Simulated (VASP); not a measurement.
# MoS2 in VASP: single point with PBE

Aim: the single point of MoS2 with PBE.

All numbers are computed with VASP 6.6.1; they aren't measurements. Logs are shortened: lines on timing, memory, paths and dates and some standing lists are left out, and cuts for length are marked.

**1. The cell of the first run**

The cell holds a slab with vacuum, 3 atoms: a = 17.281 Å, b = 3.176 Å, c = 3.176 Å, α = 60.85°, β = 90.00°, γ = 90.00°.

**2. Single point, PBE, collinear spin**

Contents of INCAR:

```
SYSTEM = MoS2
ALGO = Normal
EDIFF = 1E-7
ENCUT = 520
GGA = PE
ISIF = 2
ISMEAR = 0
ISPIN = 2
LASPH = .True.
LCHARG = .False.
LMAXMIX = 4
LORBIT = 11
LREAL = .False.
LWAVE = .False.
MAGMOM = 1 0 0
NBANDS = 24
NELM = 150
PREC = Accurate
SIGMA = 0.1
```

Contents of KPOINTS:

```
k-points
0
Gamma
  1 6 6
  0 0 0
```

Contents of POSCAR:

```
MoS2
1.0
   17.2808506800      0.0000000000      0.0000000000
    0.0000000000      1.6081342600      2.7382482800
    0.0000000000     -1.6081342600      2.7382482800
Mo S
1 2
Direct
    0.0000000000      0.0779682100      0.0779682100
    0.0714469000      0.2943492300      0.2943492300
    0.9285531000      0.2943492300      0.2943492300
```

Potentials or basis: VASP PAW PBE potentials, release 64 (Mo_sv, S).

Run with:

```
> cat potpaw_PBE.64/Mo_sv/POTCAR potpaw_PBE.64/S/POTCAR > POTCAR
> mpirun -np 1 vasp_std > vasp.out
```

OUTCAR:

```text
SYSTEM = MoS2
   EDIFF = 1E-7
   ENCUT = 520
   GGA = PE
   ISIF = 2
   ISMEAR = 0
   ISPIN = 2
   LASPH = .True.
   LORBIT = 11
   LREAL = .False.
   NELM = 150
   PREC = Accurate

 ion  position               nearest neighbor table
   1  0.000  0.078  0.078-   2 1.71   3 1.71   2 2.55   3 2.55   2 2.55   3 2.55
   2  0.071  0.294  0.294-   1 1.71   3 2.47   1 2.55   1 2.55
   3  0.929  0.294  0.294-   1 1.71   2 2.47   1 2.55   1 2.55

  LATTYP: Found a base centered orthorhombic cell.
 ALAT       =     3.2162685200
 B/A-ratio  =     1.7027485504
 C/A-ratio  =     5.3729502287

  Lattice vectors:

 A1 = (   0.0000000000,   1.6081342600,  -2.7382482800)
 A2 = (   0.0000000000,   1.6081342600,   2.7382482800)
 A3 = (  17.2808506800,   0.0000000000,   0.0000000000)

Analysis of symmetry for initial positions (statically):
=====================================================================
 Subroutine PRICEL returns:
 Original cell was already a primitive cell.

 Routine SETGRP: Setting up the symmetry group for a
 base centered orthorhombic supercell.

 Subroutine GETGRP returns: Found  4 space group operations
 (whereof  4 operations were pure point group operations)
 out of a pool of  8 trial point group operations.

The static configuration has the point symmetry C_2v.

Analysis of symmetry for dynamics (positions and initial velocities):
=====================================================================
 Subroutine PRICEL returns:
 Original cell was already a primitive cell.

 Routine SETGRP: Setting up the symmetry group for a
 base centered orthorhombic supercell.

 Subroutine GETGRP returns: Found  4 space group operations
 (whereof  4 operations were pure point group operations)
 out of a pool of  8 trial point group operations.

The dynamic configuration has the point symmetry C_2v.

Analysis of structural, dynamic, and magnetic symmetry:
=====================================================================
 Subroutine PRICEL returns:
 Original cell was already a primitive cell.

 Routine SETGRP: Setting up the symmetry group for a
 base centered orthorhombic supercell.

 Subroutine GETGRP returns: Found  4 space group operations
 (whereof  4 operations were pure point group operations)
 out of a pool of  8 trial point group operations.

The overall configuration has the point symmetry C_2v.

 Subroutine INISYM returns: Found  4 space group operations
 (whereof  4 operations are pure point group operations),
 and found     1 'primitive' translations
[... 109 lines left out ...]
   LORBIT       =     11    0 simple, 1 ext, 2 COOP (PROOUT), +10 PAW based schemes
   GGA     = PE    functional components
   LHFCALC =     F    Hartree Fock is set to
   AEXX    =    0.0000 exact exchange contribution
   IVDW    =     0    specifies the selected vdW correction
   LEPSILON=     F    determine dielectric tensor
   LRPA    =     F    only Hartree local field effects (RPA)
 spin polarized calculation
 Gauss-broadening in eV      SIGMA  =   0.10
  energy-cutoff  :      520.00
  volume of cell :      152.19
 maximum number of plane-waves:      4128
 NGX is ok and might be reduce to   140

 number of electron      26.0000004 magnetization       0.0001476

 number of electron      26.0000004 magnetization      -0.0000041

 Free energy of the ion-electron system (eV)
  ---------------------------------------------------
  ext. energy  EPLUGINS =         0.00000000
  ---------------------------------------------------
  free energy    TOTEN  =        -9.27065023 eV

  energy without entropy =       -9.26646501  energy(sigma->0) =       -9.26855762

 E-fermi :  -0.2179     XC(G=0):  -4.1140

 val. band max:       -0.2814687188   @ k =   0.0000  -0.3333   0.3333
 cond. band min:      -0.1543234726   @ k =   0.0000   0.5000   0.0000
 fundamental gap:      0.1271452462
 Fermi energy:        -0.2178942337

 spin component 1

 k-point     1 :       0.0000    0.0000    0.0000
  band No.  band energies     occupation
      1     -61.7477      1.00000
      2     -37.1460      1.00000
      3     -36.5582      1.00000
      4     -35.2778      1.00000
      5     -15.9148      1.00000
      6     -13.4580      1.00000
[... 340 lines left out ...]
     23       9.0435      0.00000
     24       9.2617      0.00000
 Fermi energy:        -0.2178942337

 spin component 2

 k-point     1 :       0.0000    0.0000    0.0000
  band No.  band energies     occupation
      1     -61.7477      1.00000
      2     -37.1460      1.00000
      3     -36.5582      1.00000
      4     -35.2778      1.00000
      5     -15.9148      1.00000
      6     -13.4580      1.00000
[... 340 lines left out ...]
     23       9.0435      0.00000
     24       9.2545      0.00000

------------------------ aborting loop because EDIFF is reached ----------------------------------------

  FORCE on cell =-STRESS in cart. coord.  units (eV):
  Direction    XX          YY          ZZ          XY          YZ          ZX
  --------------------------------------------------------------------------------------
  -------------------------------------------------------------------------------------
  Total       55.2040086      4.4235836     48.7022770      0.0000000      0.0000000      0.0000000
  in kB      581.1536321     46.5687496    512.7074258      0.0000000      0.0000000      0.0000000
  external PRESSURE =     380.1432692 kB  Pullay stress =       0.0000000 kB

 VOLUME and BASIS-vectors are now :
 -----------------------------------------------------------------------------
  energy-cutoff  :      520.00
  volume of cell :      152.19
      direct lattice vectors                 reciprocal lattice vectors
    17.280850680  0.000000000  0.000000000     0.057867522  0.000000000  0.000000000
     0.000000000  1.608134260  2.738248280     0.000000000  0.310919313  0.182598490
     0.000000000 -1.608134260  2.738248280     0.000000000 -0.310919313  0.182598490

 POSITION                                       TOTAL-FORCE (eV/Angst)
 -----------------------------------------------------------------------------------
      0.00000      0.00000      0.42699         0.000000      0.000000    -35.526875
      1.23466      0.00000      1.61200        22.367230      0.000000     17.763438
     16.04619      0.00000      1.61200       -22.367230      0.000000     17.763438
 -----------------------------------------------------------------------------------
    total drift:                                0.000000      0.000000     -0.000287

  FREE ENERGIE OF THE ION-ELECTRON SYSTEM (eV)
  ---------------------------------------------------
  free  energy   TOTEN  =        -9.2706502299 eV

  energy  without entropy=       -9.2664650107  energy(sigma->0) =       -9.26855762

 total charge

# of ion       s       p       d       tot
------------------------------------------
    1        2.546   6.393   5.459  14.398
    2        1.416   2.613   0.000   4.029
    3        1.416   2.613   0.000   4.029
--------------------------------------------------
tot          5.378  11.619   5.459  22.455

 magnetization (x)

# of ion       s       p       d       tot
------------------------------------------
    1       -0.000  -0.000  -0.000  -0.000
    2        0.000   0.000   0.000   0.000
    3        0.000   0.000   0.000   0.000
--------------------------------------------------
tot          0.000   0.000  -0.000   0.000
```

OSZICAR:

```text
N       E                     dE             d eps       ncg     rms          rms(c)
DAV:   1     0.177485520935E+03    0.17749E+03   -0.12438E+04  1512   0.863E+02
DAV:   2    -0.357032374201E+00   -0.17784E+03   -0.17185E+03  1656   0.234E+02
DAV:   3    -0.107631049033E+02   -0.10406E+02   -0.10296E+02  1600   0.488E+01
DAV:   4    -0.109520265917E+02   -0.18892E+00   -0.18882E+00  1576   0.728E+00
[... 20 lines left out ...]
DAV:  25    -0.927064933019E+01   -0.22077E-05   -0.47889E-08  1080   0.543E-04    0.106E-04
DAV:  26    -0.927064967842E+01   -0.34823E-06   -0.48962E-09  1152   0.262E-04    0.580E-05
DAV:  27    -0.927064995547E+01   -0.27704E-06   -0.22121E-09  1072   0.183E-04    0.292E-05
DAV:  28    -0.927065017531E+01   -0.21985E-06   -0.16430E-09  1072   0.131E-04    0.118E-05
DAV:  29    -0.927065022994E+01   -0.54632E-07   -0.20493E-10  1008   0.823E-05
   1 F= -.92706502E+01 E0= -.92685576E+01  d E =-.418522E-02  mag=    -0.0000
```

Run time: 2.8 min. Hardware: 1 thread of Intel Xeon Platinum 8488C (Sapphire Rapids), shared host; peak memory 0.36 GiB.

What came out:

```
Free energy                                           : -9.2707 eV
Largest force                                         : 35.527 eV/Å
Band gap on the k mesh                                : zero (filled and empty bands overlap)
Net moment                                            : 0.00 μB per cell
Valence electrons inside the program's atomic spheres : Mo 14.40; S 4.03
```

Forces on the atoms (eV/Å):
```
Mo    0.000   0.000 -35.527
S    22.367   0.000  17.763
S   -22.367   0.000  17.763
```

Caveat: the k points lie up to 0.38 Å⁻¹ apart; atoms lie so close that the PAW spheres overlap strongly, which falsifies energies and pressures; there is no dipole correction, which matters where the two faces differ.

The gap in the log of VASP goes by the Fermi energy; the results here count the filled bands.